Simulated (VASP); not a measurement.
# Rb3Al3Cl2 (P1) in VASP: single point with PBE

Aim: the single point of Rb3Al3Cl2 with PBE.

Everything below comes from runs of VASP 6.6.1. Logs are shortened: lines on timing, memory, paths and dates and some standing lists are left out, and cuts for length are marked.

**1. The cell of the first run**

The typed cell holds 8 atoms: a = 6.388 Å, b = 6.388 Å, c = 8.061 Å, α = 66.66°, β = 90.00°, γ = 60.00°.

**2. Single point, PBE**

The input, INCAR:

```
PREC = Accurate ; ENCUT = 400
EDIFF = 1E-6 ; ISMEAR = -1
SIGMA = 0.05 ; LREAL = F
LASPH = T ; NELM = 120
ALGO = Normal ; ISIF = 2
LWAVE = F ; LCHARG = F
GGA = PE ; NBANDS = 35
GGA_COMPAT = F
```

The input, KPOINTS:

```
Automatic mesh
0
Gamma
  3 3 2
```

The input, POSCAR:

```
Rb3Al3Cl2
1.0
    3.1938045600      5.5318317600      0.0000014100
   -3.1938045600      5.5318317600      0.0000014100
   -3.1938045600      1.8439420900      7.1678444700
Rb Al Cl
3 3 2
Direct
    0.4964764396      0.0020512570      0.4969237700
    0.0783878168      0.8379511715      0.2481091373
    0.9231234447      0.1677319547      0.7532917999
    0.4926919966      0.4917640486     -0.0051917125
   -0.0095625342      0.4951945417     -0.0007866639
    0.5007304178      0.0091391372     -0.0002725671
    0.2585896946      0.4860172576      0.7353580246
    0.7585465860      0.4983053248      0.2734390005
```

Potentials or basis: VASP PAW PBE potentials, release 64 (Rb_sv, Al, Cl).

Command:

```
cat potpaw_PBE.64/Rb_sv/POTCAR potpaw_PBE.64/Al/POTCAR potpaw_PBE.64/Cl/POTCAR > POTCAR
mpirun -np 1 vasp_std > vasp.out
```

OUTCAR:

```text
PREC = Accurate
   ENCUT = 400
   EDIFF = 1E-6
   ISMEAR = -1
   LREAL = F
   LASPH = T
   NELM = 120
   ISIF = 2
   GGA = PE

 ion  position               nearest neighbor table
   1  0.496  0.002  0.497-   7 3.95   8 3.95   6 3.99   8 4.01   4 4.01   5 4.03   5 4.03   4 4.06
                             6 4.07   3 4.08   2 4.09   2 4.09   3 4.10   7 4.11   8 4.11   2 4.11
   2  0.078  0.838  0.248-   7 3.50   3 3.55   5 3.60   8 3.61   6 3.61   4 3.64   6 3.70   4 3.71
                             5 3.72   8 3.72   8 3.75   1 4.09   1 4.09   1 4.11   3 5.13   3 5.17
   3  0.923  0.168  0.753-   8 3.44   2 3.55   5 3.56   7 3.59   4 3.62   6 3.64   4 3.65   7 3.65
                             6 3.66   5 3.74   7 3.84   1 4.08   1 4.10   1 4.18   2 5.13   2 5.17
   4  0.493  0.492  0.995-   7 2.59   8 2.84   6 3.04   5 3.19   5 3.20   6 3.35   3 3.62   2 3.64
                             3 3.65   2 3.71   1 4.01   1 4.06
   5  0.990  0.495  0.999-   8 2.66   7 2.73   6 3.18   4 3.19   4 3.20   6 3.21   3 3.56   2 3.60
                             2 3.72   3 3.74   1 4.03   1 4.03
   6  0.501  0.009  1.000-   7 2.52   8 2.67   4 3.04   5 3.18   5 3.21   4 3.35   2 3.61   3 3.64
                             3 3.66   2 3.70   1 3.99   1 4.07
   7  0.259  0.486  0.735-   6 2.52   4 2.59   5 2.73   2 3.50   3 3.59   3 3.65   3 3.84   1 3.95
                             1 4.11   1 4.15
   8  0.759  0.498  0.273-   5 2.66   6 2.67   4 2.84   3 3.44   2 3.61   2 3.72   2 3.75   1 3.95
                             1 4.01   1 4.11

  LATTYP: Found a trigonal (rhomboedric) cell.
 ALAT       =     8.0609245341
 COS(alpha) =     0.6860380937

  Lattice vectors:

 A1 = (  -3.1938045600,   1.8439420900,   7.1678444700)
 A2 = (   0.0000000000,  -3.6878896700,   7.1678430600)
 A3 = (   3.1938045600,   1.8439420900,   7.1678444700)

Analysis of symmetry for initial positions (statically):
=====================================================================
 Subroutine PRICEL returns:
 Original cell was already a primitive cell.

 Routine SETGRP: Setting up the symmetry group for a
 trigonal (rhombohedral) supercell.

 Subroutine GETGRP returns: Found  1 space group operations
 (whereof  1 operations were pure point group operations)
 out of a pool of 12 trial point group operations.

The static configuration has the point symmetry C_1 .

Analysis of symmetry for dynamics (positions and initial velocities):
=====================================================================
 Subroutine PRICEL returns:
 Original cell was already a primitive cell.

 Routine SETGRP: Setting up the symmetry group for a
 trigonal (rhombohedral) supercell.

 Subroutine GETGRP returns: Found  1 space group operations
 (whereof  1 operations were pure point group operations)
 out of a pool of 12 trial point group operations.

The dynamic configuration has the point symmetry C_1 .

 Subroutine INISYM returns: Found  1 space group operations
 (whereof  1 operations are pure point group operations),
 and found     1 'primitive' translations

----------------------------------------------------------------------------------------

                                     Primitive cell

  volume of cell :     253.2771

  direct lattice vectors                    reciprocal lattice vectors
     3.193804560  5.531831760  0.000001410     0.156553099  0.090385962  0.046504011
    -3.193804560  5.531831760  0.000001410    -0.156553099  0.090385997 -0.093007953
    -3.193804560  1.843942090  7.167844470     0.000000000 -0.000000036  0.139511965

  length of vectors
     6.387609114  6.387609114  8.060924534     0.186657756  0.203295304  0.139511965

  position of ions in fractional coordinates (direct lattice)
     0.496476440  0.002051257  0.496923770
     0.078387817  0.837951172  0.248109137
     0.923123445  0.167731955  0.753291800
     0.492691997  0.491764049  0.994808287
     0.990437466  0.495194542  0.999213336
     0.500730418  0.009139137  0.999727433
     0.258589695  0.486017258  0.735358025
     0.758546586  0.498305325  0.273439000

  ion indices of the primitive-cell ions
   primitive index   ion index
                 1           1
                 2           2
                 3           3
                 4           4
                 5           5
                 6           6
                 7           7
[... 35 lines left out ...]
|        The reciprocal lattice is rhombohedral (trigonal),                   |
|        whereas your k-lattice is base-centered monoclinic.                  |
|                                                                             |
|     Results are often still useful ...                                      |
|                                                                             |
 -----------------------------------------------------------------------------

 WARNING: IBZKPT: internal override: KBLOWUP is changed to .FALSE.
      ... skipping the blow-up phase ...

 Subroutine IBZKPT returns following result:
 ===========================================

 Found     10 irreducible k-points:

 Following reciprocal coordinates:
            Coordinates               Weight
  0.000000  0.000000  0.000000      1.000000
  0.333333  0.000000 -0.000000      2.000000
 -0.000000  0.333333  0.000000      2.000000
  0.333333  0.333333  0.000000      2.000000
 -0.333333  0.333333  0.000000      2.000000
  0.000000  0.000000  0.500000      1.000000
  0.333333  0.000000  0.500000      2.000000
  0.000000  0.333333  0.500000      2.000000
  0.333333  0.333333  0.500000      2.000000
 -0.333333  0.333333  0.500000      2.000000
   k-points           NKPTS =     10   k-points in BZ     NKDIM =     10   number of bands    NBANDS=     35
   number of dos      NEDOS =    301   number of ions     NIONS =      8
   total plane-waves  NPLWV =  95256
   dimension x,y,z NGX =    42 NGY =   42 NGZ =   54
   dimension x,y,z NGXF=    84 NGYF=   84 NGZF=  108
   ions per type =               3   3   2
   NGX,Y,Z   is equivalent  to a cutoff of  10.93, 10.93, 11.14 a.u.
   NGXF,Y,Z  is equivalent  to a cutoff of  21.86, 21.86, 22.27 a.u.
 SYSTEM =  unknown system
   PREC   = accura    normal or accurate (medium, high low for compatibility)
   ISTART =      0    job   : 0-new  1-cont  2-samecut
   ICHARG =      2    charge: 1-file 2-atom 10-const
   ISPIN  =      1    spin polarized calculation?
   LNONCOLLINEAR =      F non collinear calculations
   LSORBIT =      F    spin-orbit coupling
   LASPH  =      T    aspherical Exc in radial PAW
   ENCUT  =  400.0 eV  29.40 Ry    5.42 a.u.  10.42 10.42 13.15*2*pi/ulx,y,z
   NELM   =    120;   NELMIN=  2; NELMDL= -5     # of ELM steps
   EDIFF  = 0.1E-05   stopping-criterion for ELM
   LREAL  =      F    real-space projection
   EDIFFG = 0.1E-04   stopping-criterion for IOM
   NSW    =      0    number of steps for IOM
   IBRION =     -1    ionic relax: 0-MD 1-quasi-New 2-CG
   NFREE  =      0    steps in history (QN), initial steepest desc. (CG)
   ISIF   =      2    stress and relaxation
   ISYM   =      2    0-nonsym 1-usesym 2-fastsym
   POTIM  = 0.5000    time-step for ionic-motion
   TEBEG  =    0.0;   TEEND  =   0.0 temperature during run
   PSTRESS=    0.0 pullay stress
   NELECT =      50.0000    total number of electrons
   NUPDOWN=      -1.0000    fix difference up-down
   EMIN   =  10.00;   EMAX   =-10.00  energy-range for DOS
   EFERMI =   0.00;   METHOD = LEGACY
   ISMEAR =    -1;   SIGMA  =   0.05  broadening in eV -4-tet -1-fermi 0-gaus
   EFERMI_NEDOS =   21; number of points for ismear=-14 and -15
   IALGO  =     38    algorithm
   IMIX   =      4    mixing-type and parameters
     AMIX     =   0.40;   BMIX     =  1.00
     AMIX_MAG =   1.60;   BMIX_MAG =  1.00
  volume/ion in A,a.u.               =      31.66       213.65
  Fermi-wavevector in a.u.,A,eV,Ry     =   0.953234  1.801351 12.363004  0.908655
  Thomas-Fermi vector in A             =   2.081870
   LORBIT       =      0    0 simple, 1 ext, 2 COOP (PROOUT), +10 PAW based schemes
   GGA     = PE    functional components
   LHFCALC =     F    Hartree Fock is set to
   AEXX    =    0.0000 exact exchange contribution
   IVDW    =     0    specifies the selected vdW correction
   LEPSILON=     F    determine dielectric tensor
   LRPA    =     F    only Hartree local field effects (RPA)
 non-spin polarized calculation
  energy-cutoff  :      400.00
  volume of cell :      253.28
 maximum number of plane-waves:      4637
 NGX is ok and might be reduce to    42

 number of electron      50.0000000 magnetization

 Free energy of the ion-electron system (eV)
  ---------------------------------------------------
  ext. energy  EPLUGINS =         0.00000000
  ---------------------------------------------------
  free energy    TOTEN  =       -20.04949012 eV

  energy without entropy =      -20.01793836  energy(sigma->0) =      -20.03371424

 E-fermi :   3.1607     XC(G=0):  -7.9684

 val. band max:        3.1193464357   @ k =  -0.3333   0.3333   0.5000
 cond. band min:       3.3583904624   @ k =   0.0000   0.0000   0.5000
 fundamental gap:      0.2390440268
 Fermi energy:         3.1606897685

 k-point     1 :       0.0000    0.0000    0.0000
  band No.  band energies     occupation
      1     -25.5995      2.00000
      2     -24.9978      2.00000
      3     -24.9281      2.00000
      4     -14.1187      2.00000
      5     -13.7258      2.00000
      6      -9.8033      2.00000
[... 369 lines left out ...]
     34       6.4926      0.00000
     35       6.5441      0.00000

------------------------ aborting loop because EDIFF is reached ----------------------------------------

  FORCE on cell =-STRESS in cart. coord.  units (eV):
  Direction    XX          YY          ZZ          XY          YZ          ZX
  --------------------------------------------------------------------------------------
  -------------------------------------------------------------------------------------
  Total        0.1403790     -0.2472306      6.6446842     -0.3240648     -0.1444161      0.4165408
  in kB        0.8880082     -1.5639285     42.0328742     -2.0499659     -0.9135461      2.6349492
  external PRESSURE =      13.7856513 kB  Pullay stress =       0.0000000 kB

 VOLUME and BASIS-vectors are now :
 -----------------------------------------------------------------------------
  energy-cutoff  :      400.00
  volume of cell :      253.28
      direct lattice vectors                 reciprocal lattice vectors
     3.193804560  5.531831760  0.000001410     0.156553099  0.090385962  0.046504011
    -3.193804560  5.531831760  0.000001410    -0.156553099  0.090385997 -0.093007953
    -3.193804560  1.843942090  7.167844470     0.000000000 -0.000000036  0.139511965

 POSITION                                       TOTAL-FORCE (eV/Angst)
 -----------------------------------------------------------------------------------
     -0.00798      3.67407      3.56187        -0.008458      0.018090     -0.001355
     -3.21831      5.52653      1.77841         0.098674     -0.028029      0.366238
      0.00671      7.42345      5.39948         0.034782     -0.098812     -0.404618
     -3.17426      7.28021      7.13063        -0.020134      0.104547      0.238027
     -1.60958     10.06076      7.16221        -0.219530      0.053294     -0.009545
     -1.62289      4.66395      7.16589         0.074343     -0.075859      0.226773
     -3.07495      5.47500      5.27093        -0.067580      0.060766     -1.860628
     -0.04215      7.45690      1.95997         0.107902     -0.033997      1.445109
 -----------------------------------------------------------------------------------
    total drift:                                0.000415      0.000011      0.000095

  FREE ENERGIE OF THE ION-ELECTRON SYSTEM (eV)
  ---------------------------------------------------
  free  energy   TOTEN  =       -20.0494901155 eV

  energy  without entropy=      -20.0179383644  energy(sigma->0) =      -20.03371424
```

Wall time 1.8 min (1 thread of Intel Xeon 8481C, shared host); peak memory 0.3 GiB.

Results:

| Quantity | Value |
| --- | --- |
| Free energy | -20.0495 eV |
| Pressure | 1.4 GPa |
| Largest force | 1.863 eV/Å |
| Band gap on the k mesh | zero (bands 25 and 26 overlap by 0.71 eV) |

Forces in eV/Å, atoms in the order of the input:
```
Rb  -0.008  0.018 -0.001
Rb   0.099 -0.028  0.366
Rb   0.035 -0.099 -0.405
Al  -0.020  0.105  0.238
Al  -0.220  0.053 -0.010
Al   0.074 -0.076  0.227
Cl  -0.068  0.061 -1.861
Cl   0.108 -0.034  1.445
```

Stress tensor (GPa, compression positive):
```
 0.09 -0.20  0.26
-0.20 -0.16 -0.09
 0.26 -0.09  4.20
```

Caveat: the k points lie up to 0.44 Å⁻¹ apart, too coarse for converged energies and pressures of a metal; forces of over 1 eV/Å act on the atoms, so gaps and moduli don't describe the material at rest.

The gap in the log of VASP goes by the Fermi energy; the results here count the filled bands.